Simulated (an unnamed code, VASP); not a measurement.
**One calculation of WS2, two programs**

```xyz
42
Lattice="7.9540 -2.7554 0.0000 -6.3632 -5.5107 0.0000 0.0000 0.0000 -13.0674" Properties=species:S:1:pos:R:3 pbc="T T T"
W    -3.1816   -3.6738   -9.8005
W     0.0000   -3.6738   -9.8005
W     6.3632   -3.6738   -9.8005
W     3.1816   -3.6738   -9.8005
W     1.5908   -0.9185   -9.8005
W     1.5908   -6.4292   -9.8005
W    -1.5908   -6.4292   -9.8005
W    -1.5908   -4.5923   -3.2668
W     1.5908   -4.5923   -3.2668
W     0.0000   -1.8369   -3.2668
W     4.7724   -4.5923   -3.2668
W     3.1816   -1.8369   -3.2668
W    -4.7724   -4.5923   -3.2668
W     0.0000   -7.3476   -3.2668
S    -3.1816   -3.6738   -4.8263
S     0.0000   -3.6738   -4.8263
S     6.3632   -3.6738   -4.8263
S     3.1816   -3.6738   -4.8263
S     1.5908   -0.9185   -4.8263
S     1.5908   -6.4292   -4.8263
S    -1.5908   -6.4292   -4.8263
S    -1.5908   -4.5923  -11.3600
S     1.5908   -4.5923  -11.3600
S     0.0000   -1.8369  -11.3600
S     4.7724   -4.5923  -11.3600
S     3.1816   -1.8369  -11.3600
S    -4.7724   -4.5923  -11.3600
S     0.0000   -7.3476  -11.3600
S    -3.1816   -3.6738   -1.7074
S     0.0000   -3.6738   -1.7074
S     6.3632   -3.6738   -1.7074
S     3.1816   -3.6738   -1.7074
S     1.5908   -0.9185   -1.7074
S     1.5908   -6.4292   -1.7074
S    -1.5908   -6.4292   -1.7074
S    -1.5908   -4.5923   -8.2410
S     1.5908   -4.5923   -8.2410
S     0.0000   -1.8369   -8.2410
S     4.7724   -4.5923   -8.2410
S     3.1816   -1.8369   -8.2410
S    -4.7724   -4.5923   -8.2410
S     0.0000   -7.3476   -8.2410
```

Alike in both runs: task single point; functional r2SCAN; k mesh 2 × 2 × 2; occupations gaussian, width 0.01 eV; no spin polarisation.

|  | VASP | unnamed code |
| --- | --- | --- |
| version | VASP 6.6.1 | unnamed code |
| potentials or method | VASP PAW PBE potentials, release 64 (W_sv, S) | scalar-relativistic, plane waves, PAW |
| plane-wave cutoff (eV) | 520 | 500 |
| valence electrons in the cell | 364 | 364 |

The unnamed code gave:

| Item | Value |
| --- | --- |
| gap on the k mesh at the Fermi level (eV) | 1.69 |
| least direct gap on the mesh (eV) | 1.69 |
| pressure (GPa) | 0.0 |
| traceless stress, the component that is largest in VASP (GPa) | -0.02 |
| rms of the force components (eV/Å) | 0.001 |

Task: Which values does VASP return?

Result: gap on the k mesh at the Fermi level (eV): 1.70; least direct gap on the mesh (eV): 1.70; pressure (GPa): 0.2; traceless stress, the component that is largest in VASP (GPa): -0.07; rms of the force components (eV/Å): 0.011.

VASP's potentials were made for PBE, not for r2SCAN. Atom by atom the forces differ by 0.010 eV/Å (rms over components).

The k mesh is coarse, so the values compare programs but aren't converged. Neither program's run includes spin-orbit coupling.

Run times:

- unnamed code: 7.5 s of wall time on 8 threads of an Intel Xeon 6975P-C (Granite Rapids), started by `dft run input.yaml --threads 8 --pin off --max-ram 20480MiB --backend cpu --events-out ev --progress --plain --runs-dir out`.

Each run was timed once on a shared host, so it is rough. A time includes anything else that the run computed. The unnamed code was a development build. These times show the scale of the cost.
